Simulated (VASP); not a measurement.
# KI (P4/mmm) in VASP: notebook, part 2 of 2

VASP 6.6.1. The steps go on from the part before.

## Step 3: Single point, PBEsol (strain +0.080 along x and y, +0.040 along z)

INCAR reads:

```
SYSTEM = KI
PREC = Accurate ; ENCUT = 520
EDIFF = 1E-7 ; ISMEAR = 0
SIGMA = 0.05 ; LREAL = .False.
LASPH = .True. ; NELM = 100
ALGO = Normal ; ISIF = 2
LWAVE = .False. ; LCHARG = .False.
GGA = PS ; NBANDS = 15
```

KPOINTS reads:

```
Automatic mesh
0
Gamma
  6 6 6
  0 0 0
```

POSCAR reads:

```
KI
1.0
    4.6344923928      0.0000000000      0.0000000000
    0.0000000000      4.6344923928      0.0000000000
    0.0000000000      0.0000000000      4.4628445264
K I
1 1
Direct
    0.0000000000      0.0000000000      0.0000000000
    0.5000000000      0.5000000000      0.5000000000
```

Potentials or basis: VASP PAW PBE potentials, release 64 (K_sv, I).

Started as:

```sh
cat potpaw_PBE.64/K_sv/POTCAR potpaw_PBE.64/I/POTCAR > POTCAR
mpirun -np 1 vasp_std > vasp.out
```

OUTCAR:

```text
SYSTEM = KI
   PREC = Accurate
   ENCUT = 520
   EDIFF = 1E-7
   ISMEAR = 0
   LREAL = .False.
   LASPH = .True.
   NELM = 100
   ISIF = 2
   GGA = PS

 ion  position               nearest neighbor table
   1  0.000  0.000  0.000-
   2  0.500  0.500  0.500-

  LATTYP: Found a simple tetragonal cell.
 ALAT       =     4.6344923928
 C/A-ratio  =     0.9629629630

  Lattice vectors:

 A1 = (   4.6344923928,   0.0000000000,   0.0000000000)
 A2 = (   0.0000000000,   4.6344923928,   0.0000000000)
 A3 = (   0.0000000000,   0.0000000000,   4.4628445264)

Analysis of symmetry for initial positions (statically):
=====================================================================
 Subroutine PRICEL returns:
 Original cell was already a primitive cell.

 Routine SETGRP: Setting up the symmetry group for a
 simple tetragonal supercell.

 Subroutine GETGRP returns: Found 16 space group operations
 (whereof 16 operations were pure point group operations)
 out of a pool of 16 trial point group operations.

The static configuration has the point symmetry D_4h.

Analysis of symmetry for dynamics (positions and initial velocities):
[... 175 lines left out ...]
      7      -0.6480      2.00000
      8      -0.4413      2.00000
      9       2.4897      0.00000
     10       4.5939      0.00000
     11       4.7445      0.00000
     12       7.6657      0.00000
     13       7.8803      0.00000
     14       7.8803      0.00000
[... 401 lines left out ...]
      2     -13.3117      2.00000
      3     -13.3061      2.00000
      4     -13.2566      2.00000
      5     -10.8934      2.00000
      6      -1.6791      2.00000
      7      -1.3713      2.00000
      8      -0.4192      2.00000
      9       4.0872      0.00000
     10       5.1050      0.00000
     11       6.5203      0.00000
     12       6.7047      0.00000
     13       6.7827      0.00000
     14       7.5752      0.00000
     15       8.5282      0.00000

 [... further k-points ...]

------------------------ aborting loop because EDIFF is reached ----------------------------------------

  FORCE on cell =-STRESS in cart. coord.  units (eV):
  Direction    XX          YY          ZZ          XY          YZ          ZX
  --------------------------------------------------------------------------------------
  -------------------------------------------------------------------------------------
  Total       -1.3168094     -1.3168094     -0.8383448      0.0000000     -0.0000000      0.0000000
  in kB      -22.0098658    -22.0098658    -14.0125491      0.0000000     -0.0000000      0.0000000
  external PRESSURE =     -19.3440936 kB  Pullay stress =       0.0000000 kB

 VOLUME and BASIS-vectors are now :
 -----------------------------------------------------------------------------
  energy-cutoff  :      520.00
  volume of cell :       95.86
      direct lattice vectors                 reciprocal lattice vectors
     4.634492393  0.000000000  0.000000000     0.215773361  0.000000000  0.000000000
     0.000000000  4.634492393  0.000000000     0.000000000  0.215773361  0.000000000
     0.000000000  0.000000000  4.462844526     0.000000000  0.000000000  0.224072336

 POSITION                                       TOTAL-FORCE (eV/Angst)
 -----------------------------------------------------------------------------------
      0.00000      0.00000      0.00000         0.000000      0.000000      0.000000
      2.31725      2.31725      2.23142         0.000000      0.000000      0.000000
 -----------------------------------------------------------------------------------
    total drift:                               -0.000000      0.000000      0.000000

  FREE ENERGIE OF THE ION-ELECTRON SYSTEM (eV)
  ---------------------------------------------------
  free  energy   TOTEN  =        -5.5700216180 eV

  energy  without entropy=       -5.5700216180  energy(sigma->0) =       -5.57002162
```

OSZICAR:

```text
N       E                     dE             d eps       ncg     rms          rms(c)
DAV:   1     0.884254723137E+02    0.88425E+02   -0.62940E+03  1200   0.888E+02
DAV:   2     0.926142372691E-03   -0.88425E+02   -0.82870E+02  1543   0.209E+02
DAV:   3    -0.544398023332E+01   -0.54449E+01   -0.54212E+01  1721   0.450E+01
DAV:   4    -0.572920652853E+01   -0.28523E+00   -0.28517E+00  1891   0.900E+00
DAV:   5    -0.573103278429E+01   -0.18263E-02   -0.18262E-02  1749   0.731E-01    0.196E+00
DAV:   6    -0.559969120469E+01    0.13134E+00   -0.92942E-02  1571   0.179E+00    0.139E+00
DAV:   7    -0.556750391762E+01    0.32187E-01   -0.94724E-02  1606   0.160E+00    0.705E-01
DAV:   8    -0.556973220047E+01   -0.22283E-02   -0.12391E-02  1732   0.704E-01    0.151E-01
DAV:   9    -0.556991867090E+01   -0.18647E-03   -0.74937E-04  1747   0.168E-01    0.828E-02
DAV:  10    -0.557000010071E+01   -0.81430E-04   -0.10807E-04  1636   0.597E-02    0.199E-02
DAV:  11    -0.557002137546E+01   -0.21275E-04   -0.30441E-05  1508   0.340E-02    0.150E-02
DAV:  12    -0.557002136031E+01    0.15150E-07   -0.18973E-06  1627   0.100E-02    0.457E-03
DAV:  13    -0.557002166649E+01   -0.30619E-06   -0.12565E-07  1379   0.291E-03    0.372E-03
DAV:  14    -0.557002161795E+01    0.48541E-07   -0.12671E-07  1399   0.179E-03
   1 F= -.55700216E+01 E0= -.55700216E+01  d E =-.297354E-19
```

stdout:

```text
POSCAR found type information on POSCAR K I
 POSCAR found :  2 types and       2 ions
 scaLAPACK will be used
 -----------------------------------------------------------------------------
|                                                                             |
|                                                                             |
|     You enforced a specific xc type in the INCAR file but a different       |
|     I HOPE YOU KNOW WHAT YOU ARE DOING!                                     |
|                                                                             |
 -----------------------------------------------------------------------------

 LDA part: xc-table for (Slater+PW92), standard interpolation
 POSCAR, INCAR and KPOINTS ok, starting setup
 FFT: planning ... GRIDC
 FFT: planning ... GRID_SOFT
 FFT: planning ... GRID
 WAVECAR not read
 entering main loop
```

It took 53 s on 1 thread of Intel Xeon Platinum 8259CL at 2.50GHz (Skylake/Cascade Lake), shared host; peak memory 0.23 GiB.

Results:

- Free energy: -5.5700 eV
- Pressure: -1.9 GPa
- Band gap on the k mesh: 2.69 eV (least direct gap 2.93 eV)

Stress tensor (GPa, compression positive):
```
-2.20  0.00  0.00
 0.00 -2.20  0.00
 0.00  0.00 -1.40
```

Caveat: the cell differs from its parent crystal (strain +0.080 along x and y, +0.040 along z); the PAW data sets were made with another functional, which shifts forces and pressure a little; spin-orbit coupling is left out, which moves the levels of the heavy elements. A k mesh can miss the band edges.
